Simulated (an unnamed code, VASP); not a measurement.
## CdPtC2N2 in VASP and in the unnamed code

INCAR

```
PREC = Accurate
ENCUT = 600
EDIFF = 1E-6
ISMEAR = 0
SIGMA = 0.1
LREAL = False
LASPH = True
NELM = 100
ALGO = Normal
ISIF = 3
LWAVE = False
LCHARG = False
GGA = PE
IBRION = 2
NSW = 90
EDIFFG = -0.04
```

File KPOINTS:

```
Automatic mesh
0
Gamma
  4 4 4
```

The input POSCAR:

```
CdPtC2N2
1.0
    5.6222922197     -2.2371775228      0.0000000000
    5.6222922197      2.2371775228      0.0000000000
   -1.7428624483      0.0000000000      4.2597328627
Cd Pt C N
1 1 2 2
Direct
    0.0000000000      0.0000000000      0.0000000000
    0.5000000000      0.5000000000      0.5000000000
    0.2033649426      0.2033649426      0.2015342654
    0.7966350574      0.7966350574      0.7984657346
    0.3152075853      0.3152075853      0.3160273045
    0.6847924147      0.6847924147      0.6839726955
```

Input for the unnamed code:

```yaml
crystal:
  lattice:
    - [5.6222922197, -2.2371775228, 0.0]
    - [5.6222922197, 2.2371775228, 0.0]
    - [-1.7428624483, 0.0, 4.2597328627]
  atoms:
    - { symbol: Cd, position: [0.0, 0.0, 0.0] }
    - { symbol: Pt, position: [0.5, 0.5, 0.5] }
    - { symbol: C, position: [0.2033649426, 0.2033649426, 0.2015342654] }
    - { symbol: C, position: [0.7966350574, 0.7966350574, 0.7984657346] }
    - { symbol: "N", position: [0.3152075853, 0.3152075853, 0.3160273045] }
    - { symbol: "N", position: [0.6847924147, 0.6847924147, 0.6839726955] }
basis:
  ecutwfc: 420
kpoints:
  mp_grid: { grid: [4, 4, 4] }
hamiltonian:
  xc: pbe
scf:
  occupations: { method: gaussian, width: 0.1 }
  lower_state_search: "off"
output:
  forces: true
  stress: true
  eigenvalues: true
relax:
  adjacent_minimum: "off"
  f_tol: 0.04
  max_steps: 70
  cell: { stress_tol: 0.4 }
```

Alike in both runs: task relaxation of cell and atoms; functional PBE; k mesh 4 × 4 × 4; occupations gaussian, width 0.1 eV; no spin polarisation.

|  | VASP | unnamed code |
| --- | --- | --- |
| version | VASP 6.6.1 | unnamed code |
| potentials or method | VASP PAW PBE potentials, release 64 (Cd, Pt, C, N) | scalar-relativistic, plane waves, PAW |
| plane-wave cutoff (eV) | 600 | 420 |
| valence electrons in the cell | 40 | 56 |

```csv
,VASP,unnamed code,unnamed code less VASP
"gap on the k mesh at the Fermi level, each at its own relaxed structure (eV)",0.83,0.80,-0.027
relaxed volume (Å³/atom),17.87,17.87,-0.008
relaxed length of the cell vector where the two differ most in proportion (Å),4.600,4.596,-0.0035
```

VASP's potentials hold 40 valence electrons a cell and the unnamed code's 56, so a difference there can come from the potentials and not from the codes.

Spin-orbit coupling is off throughout. Noted on VASP's run: the standard files for N, O and F lose accuracy on very short bonds.

Run times:

- unnamed code: 11 s of wall time on 1 thread of an Intel Xeon Platinum 8488C (Sapphire Rapids), started by `dft run input.yaml --threads 1 --pin off --max-ram 2560MiB --backend cpu --events-out ev --progress --plain --runs-dir out`.

Each time is that of a single run on a shared host, so it is rough. The unnamed code's time covers its whole relaxation, of 3 steps. The unnamed code was a development build.
